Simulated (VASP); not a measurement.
# KCl (I4/mmm) in VASP: further runs

KCl is run at these levels: r2SCAN; tasks: single point.

Program: VASP 6.6.1. These are calculated values, not measurements. Logs are shortened: lines on timing, memory, paths and dates and some standing lists are left out, and cuts for length are marked.

## 1. The cell of the first run

It takes space group I4/mmm (No. 139, tetragonal). The conventional cell has a = 4.106 Å, b = 4.106 Å, c = 6.060 Å, α = 90.00°, β = 90.00°, γ = 90.00°. Within 3.8 Å of K (site symmetry 4/mmm) lie 6 Cl at 2.90 to 3.03 Å. Cl (site symmetry 4/mmm) has 6 K at 2.90 to 3.03 Å within 3.8 Å.

## 2. Single point, r2SCAN (strain -0.080 along x and y, -0.040 along z)

File POSCAR:

```
KCl
1.0
    0.0000000000      2.9036120000      3.0298560000
    2.9036120000      0.0000000000      3.0298560000
    2.9036120000      2.9036120000      0.0000000000
K Cl
1 1
Direct
    0.0000000000      0.0000000000      0.0000000000
    0.5000000000      0.5000000000      0.5000000000
```

File INCAR.step1:

```
SYSTEM = KCl
PREC = Accurate ; ENCUT = 550
ISMEAR = 0 ; SIGMA = 0.05
LREAL = .FALSE. ; LASPH = .TRUE.
NELM = 120 ; NBANDS = 15
GGA = PE ; ALGO = Normal
EDIFF = 1E-5 ; LWAVE = .TRUE.
LCHARG = .FALSE. ; GGA_COMPAT = .FALSE.
```

File INCAR.step2:

```
SYSTEM = KCl
PREC = Accurate ; ENCUT = 550
EDIFF = 1E-6 ; ISMEAR = 0
SIGMA = 0.05 ; LREAL = .FALSE.
LASPH = .TRUE. ; NELM = 120
ALGO = Normal ; ISIF = 2
LWAVE = .FALSE. ; LCHARG = .FALSE.
METAGGA = R2SCAN ; LMIXTAU = .TRUE.
NBANDS = 15 ; ISTART = 1
GGA_COMPAT = .FALSE.
```

File KPOINTS:

```
Automatic mesh
0
G
  6 6 6
  0 0 0
```

Potentials or basis: VASP PAW PBE potentials, release 64 (K_sv, Cl).

Started as:

```
$ cat potpaw_PBE.64/K_sv/POTCAR potpaw_PBE.64/Cl/POTCAR > POTCAR
$ cp INCAR.step1 INCAR
$ mpirun -np 1 vasp_std > vasp.out
$ cp INCAR.step2 INCAR
$ mpirun -np 1 vasp_std > vasp.out
```

OUTCAR:

```text
SYSTEM = KCl
   PREC = Accurate
   ENCUT = 550
   EDIFF = 1E-6
   ISMEAR = 0
   LREAL = .FALSE.
   LASPH = .TRUE.
   NELM = 120
   ISIF = 2
   METAGGA = R2SCAN
   ISTART = 1

 ion  position               nearest neighbor table
   1  0.000  0.000  0.000-   2 2.90   2 2.90   2 2.90   2 2.90   2 3.03   2 3.03
   2  0.500  0.500  0.500-   1 2.90   1 2.90   1 2.90   1 2.90   1 3.03   1 3.03

  LATTYP: Found a body centered tetragonal cell.
 ALAT       =     4.1063274703
 C/A-ratio  =     1.4757011086

  Lattice vectors:

 A1 = (  -2.9036120000,   0.0000000000,   3.0298560000)
 A2 = (   2.9036120000,   0.0000000000,   3.0298560000)
 A3 = (   0.0000000000,   2.9036120000,  -3.0298560000)

Analysis of symmetry for initial positions (statically):
=====================================================================
 Subroutine PRICEL returns:
 Original cell was already a primitive cell.

 Routine SETGRP: Setting up the symmetry group for a
 body centered tetragonal supercell.

 Subroutine GETGRP returns: Found 16 space group operations
 (whereof 16 operations were pure point group operations)
 out of a pool of 16 trial point group operations.

The static configuration has the point symmetry D_4h.

Analysis of symmetry for dynamics (positions and initial velocities):
=====================================================================
 Subroutine PRICEL returns:
 Original cell was already a primitive cell.

 Routine SETGRP: Setting up the symmetry group for a
 body centered tetragonal supercell.

 Subroutine GETGRP returns: Found 16 space group operations
 (whereof 16 operations were pure point group operations)
 out of a pool of 16 trial point group operations.

The dynamic configuration has the point symmetry D_4h.

 Subroutine INISYM returns: Found 16 space group operations
 (whereof 16 operations are pure point group operations),
 and found     1 'primitive' translations

----------------------------------------------------------------------------------------

                                     Primitive cell

  volume of cell :      51.0892

  direct lattice vectors                    reciprocal lattice vectors
     0.000000000  2.903612000  3.029856000    -0.172199316  0.172199316  0.165024344
     2.903612000  0.000000000  3.029856000     0.172199316 -0.172199316  0.165024344
     2.903612000  2.903612000  0.000000000     0.172199316  0.172199316 -0.165024344

  length of vectors
     4.196545011  4.196545011  4.106327470     0.294173831  0.294173831  0.294173831

  position of ions in fractional coordinates (direct lattice)
     0.000000000  0.000000000  0.000000000
     0.500000000  0.500000000  0.500000000

  ion indices of the primitive-cell ions
   primitive index   ion index
                 1           1
                 2           2

----------------------------------------------------------------------------------------

 KPOINTS: Automatic mesh

Automatic generation of k-mesh.
 Grid dimensions read from file:
 generate k-points for:    6    6    6

 Generating k-lattice:

  Cartesian coordinates                     Fractional coordinates (reciprocal lattice)
    -0.028699886  0.028699886  0.027504057     0.166666667  0.000000000  0.000000000
     0.028699886 -0.028699886  0.027504057     0.000000000  0.166666667  0.000000000
     0.028699886  0.028699886 -0.027504057     0.000000000  0.000000000  0.166666667

  Length of vectors
     0.049028972  0.049028972  0.049028972

  Shift w.r.t. Gamma in fractional coordinates (k-lattice)
     0.000000000  0.000000000  0.000000000

 Subroutine IBZKPT returns following result:
 ===========================================

 Found     30 irreducible k-points:

 Following reciprocal coordinates:
            Coordinates               Weight
  0.000000  0.000000  0.000000      1.000000
  0.166667  0.000000  0.000000      8.000000
  0.333333  0.000000  0.000000      8.000000
  0.500000 -0.000000  0.000000      4.000000
  0.166667  0.166667  0.000000      2.000000
  0.333333  0.166667  0.000000      8.000000
[... 16 lines left out ...]
  0.333333  0.000000  0.333333      4.000000
  0.500000  0.000000  0.333333     16.000000
 [... further k-points ...]
   k-points           NKPTS =     30   k-points in BZ     NKDIM =     30   number of bands    NBANDS=     15
   number of dos      NEDOS =    301   number of ions     NIONS =      2
   total plane-waves  NPLWV =  32768
   dimension x,y,z NGX =    32 NGY =   32 NGZ =   32
   dimension x,y,z NGXF=    64 NGYF=   64 NGZF=   64
   ions per type =               1   1
   NGX,Y,Z   is equivalent  to a cutoff of  12.68, 12.68, 12.96 a.u.
   NGXF,Y,Z  is equivalent  to a cutoff of  25.35, 25.35, 25.91 a.u.
 SYSTEM =  KCl
   PREC   = accura    normal or accurate (medium, high low for compatibility)
   ISTART =      1    job   : 0-new  1-cont  2-samecut
   ICHARG =      0    charge: 1-file 2-atom 10-const
   ISPIN  =      1    spin polarized calculation?
   LNONCOLLINEAR =      F non collinear calculations
   LSORBIT =      F    spin-orbit coupling
   LASPH  =      T    aspherical Exc in radial PAW
   ENCUT  =  550.0 eV  40.42 Ry    6.36 a.u.   8.02  8.02  7.85*2*pi/ulx,y,z
   NELM   =    120;   NELMIN=  2; NELMDL=  0     # of ELM steps
   EDIFF  = 0.1E-05   stopping-criterion for ELM
   LREAL  =      F    real-space projection
   EDIFFG = 0.1E-04   stopping-criterion for IOM
   NSW    =      0    number of steps for IOM
   IBRION =     -1    ionic relax: 0-MD 1-quasi-New 2-CG
   NFREE  =      0    steps in history (QN), initial steepest desc. (CG)
   ISIF   =      2    stress and relaxation
   ISYM   =      2    0-nonsym 1-usesym 2-fastsym
   POTIM  = 0.5000    time-step for ionic-motion
   TEBEG  =    0.0;   TEEND  =   0.0 temperature during run
   PSTRESS=    0.0 pullay stress
   NELECT =      16.0000    total number of electrons
   NUPDOWN=      -1.0000    fix difference up-down
   EMIN   =  10.00;   EMAX   =-10.00  energy-range for DOS
   EFERMI =   0.00;   METHOD = LEGACY
   ISMEAR =     0;   SIGMA  =   0.05  broadening in eV -4-tet -1-fermi 0-gaus
   EFERMI_NEDOS =   21; number of points for ismear=-14 and -15
   IALGO  =     38    algorithm
   IMIX   =      4    mixing-type and parameters
     AMIX     =   0.40;   BMIX     =  1.00
     AMIX_MAG =   1.60;   BMIX_MAG =  1.00
  volume/ion in A,a.u.               =      25.54       172.38
  Fermi-wavevector in a.u.,A,eV,Ry     =   1.111745  2.100893 16.816481  1.235977
  Thomas-Fermi vector in A             =   2.248311
   LORBIT       =      0    0 simple, 1 ext, 2 COOP (PROOUT), +10 PAW based schemes
   METAGGA = R2SCAN    functional components
   LHFCALC =     F    Hartree Fock is set to
   AEXX    =    0.0000 exact exchange contribution
   IVDW    =     0    specifies the selected vdW correction
   LEPSILON=     F    determine dielectric tensor
   LRPA    =     F    only Hartree local field effects (RPA)
 non-spin polarized calculation
 Gauss-broadening in eV      SIGMA  =   0.05
  energy-cutoff  :      550.00
  volume of cell :       51.09
 maximum number of plane-waves:      1510
   NGX = 17   NGY = 17   NGZ = 15

 number of electron      16.0000001 magnetization

 Free energy of the ion-electron system (eV)
  ---------------------------------------------------
  ext. energy  EPLUGINS =         0.00000000
  ---------------------------------------------------
  free energy    TOTEN  =       -16.30466117 eV

  energy without entropy =      -16.30466117  energy(sigma->0) =      -16.30466117

 E-fermi :  -0.9773     XC(G=0):  -8.8714

 val. band max:       -1.3084340306   @ k =   0.0000   0.0000   0.0000
 cond. band min:       5.2682006267   @ k =   0.0000   0.0000   0.0000
 fundamental gap:      6.5766346572
 Fermi energy:        -0.9773076003

 k-point     1 :       0.0000    0.0000    0.0000
  band No.  band energies     occupation
      1     -29.1837      2.00000
      2     -14.2844      2.00000
      3     -11.8832      2.00000
      4     -11.8832      2.00000
      5     -11.8685      2.00000
      6      -1.3940      2.00000
      7      -1.3084      2.00000
      8      -1.3084      2.00000
      9       5.2682      0.00000
     10       7.4812      0.00000
     11       7.8076      0.00000
     12       7.8076      0.00000
     13       8.7732      0.00000
     14       8.9738      0.00000
     15      12.7608      0.00000

 k-point     2 :       0.1667    0.0000    0.0000
  band No.  band energies     occupation
      1     -29.1764      2.00000
      2     -14.3665      2.00000
      3     -11.8825      2.00000
      4     -11.8787      2.00000
      5     -11.7715      2.00000
      6      -1.7661      2.00000
      7      -1.5005      2.00000
      8      -1.4565      2.00000
      9       6.0087      0.00000
     10       7.5254      0.00000
     11       8.0551      0.00000
     12       8.2307      0.00000
     13       9.2968      0.00000
     14       9.5236      0.00000
     15      13.9934      0.00000

 k-point     3 :       0.3333    0.0000    0.0000
  band No.  band energies     occupation
      1     -29.1616      2.00000
      2     -14.5145      2.00000
      3     -11.8927      2.00000
      4     -11.8808      2.00000
      5     -11.5678      2.00000
      6      -2.4768      2.00000
      7      -1.7551      2.00000
      8      -1.7313      2.00000
      9       7.0314      0.00000
     10       8.0868      0.00000
     11       9.2688      0.00000
     12       9.3998      0.00000
     13      10.5972      0.00000
     14      10.9027      0.00000
     15      13.5695      0.00000
[... 343 lines left out ...]
 k-point    23 :       0.3333    0.0000    0.3333
  band No.  band energies     occupation
      1     -29.1538      2.00000
      2     -14.3125      2.00000
      3     -11.9899      2.00000
      4     -11.9480      2.00000
      5     -11.8632      2.00000
      6      -2.2735      2.00000
      7      -1.6132      2.00000
      8      -1.5474      2.00000
      9       5.8090      0.00000
     10       7.6445      0.00000
     11       9.7607      0.00000
     12      10.8392      0.00000
     13      10.9806      0.00000
     14      11.4095      0.00000
     15      12.6391      0.00000

 k-point    24 :       0.5000    0.0000    0.3333
  band No.  band energies     occupation
      1     -29.1469      2.00000
      2     -14.2626      2.00000
      3     -12.0843      2.00000
      4     -11.9714      2.00000
      5     -11.8841      2.00000
      6      -2.1502      2.00000
      7      -1.8097      2.00000
      8      -1.6807      2.00000
      9       5.9790      0.00000
     10       8.7362      0.00000
     11      10.2009      0.00000
     12      10.4853      0.00000
     13      11.1493      0.00000
     14      11.5051      0.00000
     15      12.4058      0.00000

 [... further k-points ...]

------------------------ aborting loop because EDIFF is reached ----------------------------------------

  FORCE on cell =-STRESS in cart. coord.  units (eV):
  Direction    XX          YY          ZZ          XY          YZ          ZX
  --------------------------------------------------------------------------------------
  -------------------------------------------------------------------------------------
  Total        2.5002242      2.5002242      1.1786491      0.0000000     -0.0000000      0.0000000
  in kB       78.4080019     78.4080019     36.9628943      0.0000000     -0.0000000      0.0000000
  external PRESSURE =      64.5929660 kB  Pullay stress =       0.0000000 kB

 VOLUME and BASIS-vectors are now :
 -----------------------------------------------------------------------------
  energy-cutoff  :      550.00
  volume of cell :       51.09
      direct lattice vectors                 reciprocal lattice vectors
     0.000000000  2.903612000  3.029856000    -0.172199316  0.172199316  0.165024344
     2.903612000  0.000000000  3.029856000     0.172199316 -0.172199316  0.165024344
     2.903612000  2.903612000  0.000000000     0.172199316  0.172199316 -0.165024344

 POSITION                                       TOTAL-FORCE (eV/Angst)
 -----------------------------------------------------------------------------------
      0.00000      0.00000      0.00000         0.000000      0.000000      0.000000
      2.90361      2.90361      3.02986         0.000000     -0.000000      0.000000
 -----------------------------------------------------------------------------------
    total drift:                                0.000000     -0.000000     -0.000000

  FREE ENERGIE OF THE ION-ELECTRON SYSTEM (eV)
  ---------------------------------------------------
  free  energy   TOTEN  =       -16.3046611654 eV

  energy  without entropy=      -16.3046611654  energy(sigma->0) =      -16.30466117
```

Run time: 53 s. Hardware: 1 thread of Intel Xeon Platinum 8488C (Sapphire Rapids), shared host; peak memory 0.19 GiB.

What came out:

| Quantity | Value |
| --- | --- |
| Free energy | -16.3047 eV |
| Pressure | 6.5 GPa |
| Band gap on the k mesh | 6.58 eV |

Stress tensor (GPa, compression positive):
```
7.84 0.00 0.00
0.00 7.84 0.00
0.00 0.00 3.70
```

Levels at points of the mesh, in eV from the valence-band top:
| k point | band 6 | band 7 | band 8 | band 9 | band 10 | band 11 |
| --- | --- | --- | --- | --- | --- | --- |
| (0.00, 0.00, 0.00) | -0.09 | 0.00 | 0.00 | 6.58 | 8.79 | 9.12 |
| (0.50, 0.00, 0.00) | -1.48 | -0.56 | -0.55 | 8.67 | 9.97 | 11.91 |
| (0.50, 0.50, 0.00) | -0.90 | -0.23 | -0.23 | 6.77 | 10.18 | 11.30 |
| (0.50, 0.00, 0.50) | -0.76 | -0.34 | -0.28 | 6.70 | 10.14 | 11.47 |

Caveat: the cell differs from its parent crystal (strain -0.080 along x and y, -0.040 along z); the cell stands under pressure; the PAW data sets were made with another functional, which shifts forces and pressure a little.

## 3. Single point, r2SCAN (strain -0.040 along x and y, +0.000 along z)

File POSCAR:

```
KCl
1.0
    0.0000000000      3.0298560000      3.1561000000
    3.0298560000      0.0000000000      3.1561000000
    3.0298560000      3.0298560000      0.0000000000
K Cl
1 1
Direct
    0.0000000000      0.0000000000      0.0000000000
    0.5000000000      0.5000000000      0.5000000000
```

File INCAR.step1:

```
SYSTEM = KCl
PREC = Accurate
ENCUT = 550
ISMEAR = 0
SIGMA = 0.05
LREAL = .FALSE.
LASPH = .TRUE.
NELM = 120
NBANDS = 15
GGA = PE
ALGO = Normal
EDIFF = 1E-5
LWAVE = .TRUE.
LCHARG = .FALSE.
GGA_COMPAT = .FALSE.
```

File INCAR.step2:

```
SYSTEM = KCl
PREC = Accurate
ENCUT = 550
EDIFF = 1E-6
ISMEAR = 0
SIGMA = 0.05
LREAL = .FALSE.
LASPH = .TRUE.
NELM = 120
ALGO = Normal
ISIF = 2
LWAVE = .FALSE.
LCHARG = .FALSE.
METAGGA = R2SCAN
LMIXTAU = .TRUE.
NBANDS = 15
ISTART = 1
GGA_COMPAT = .FALSE.
```

File KPOINTS:

```
regular mesh
0
G
  6 6 6
  0 0 0
```

Potentials or basis: VASP PAW PBE potentials, release 64 (K_sv, Cl).

Started as:

```
$ cat potpaw_PBE.64/K_sv/POTCAR potpaw_PBE.64/Cl/POTCAR > POTCAR
$ cp INCAR.step1 INCAR
$ mpirun -np 1 vasp_std > vasp.out
$ cp INCAR.step2 INCAR
$ mpirun -np 1 vasp_std > vasp.out
```

Run time: 1.7 min. Hardware: 1 thread of Intel Xeon Platinum 8488C (Sapphire Rapids), shared host; peak memory 0.22 GiB.

The run converged. Its results:

```
Free energy            : -16.4736 eV
Pressure               : 1.8 GPa
Band gap on the k mesh : 6.07 eV
```

Stress tensor (GPa, compression positive):
```
2.54 0.00 0.00
0.00 2.54 0.00
0.00 0.00 0.30
```

Levels at points of the mesh, in eV from the valence-band top:
| k point | band 4 | band 5 | band 6 | band 7 | band 8 | band 9 | band 10 | band 11 | band 12 | band 13 |
| --- | --- | --- | --- | --- | --- | --- | --- | --- | --- | --- |
| (0.00, 0.00, 0.00) | -10.80 | -10.80 | -0.05 | 0.00 | 0.00 | 6.07 | 8.86 | 9.14 | 9.14 | 10.04 |
| (0.50, 0.00, 0.00) | -10.81 | -10.52 | -1.20 | -0.41 | -0.40 | 8.32 | 9.51 | 11.53 | 11.57 | 12.25 |
| (0.50, 0.50, 0.00) | -10.87 | -10.87 | -0.79 | -0.21 | -0.21 | 6.99 | 9.54 | 10.97 | 11.16 | 11.83 |
| (0.50, 0.00, 0.50) | -10.89 | -10.87 | -0.70 | -0.28 | -0.27 | 6.92 | 9.54 | 11.20 | 11.28 | 11.86 |

Caveat: the cell differs from its parent crystal (strain -0.040 along x and y, +0.000 along z); the PAW data sets were made with another functional, which shifts forces and pressure a little.
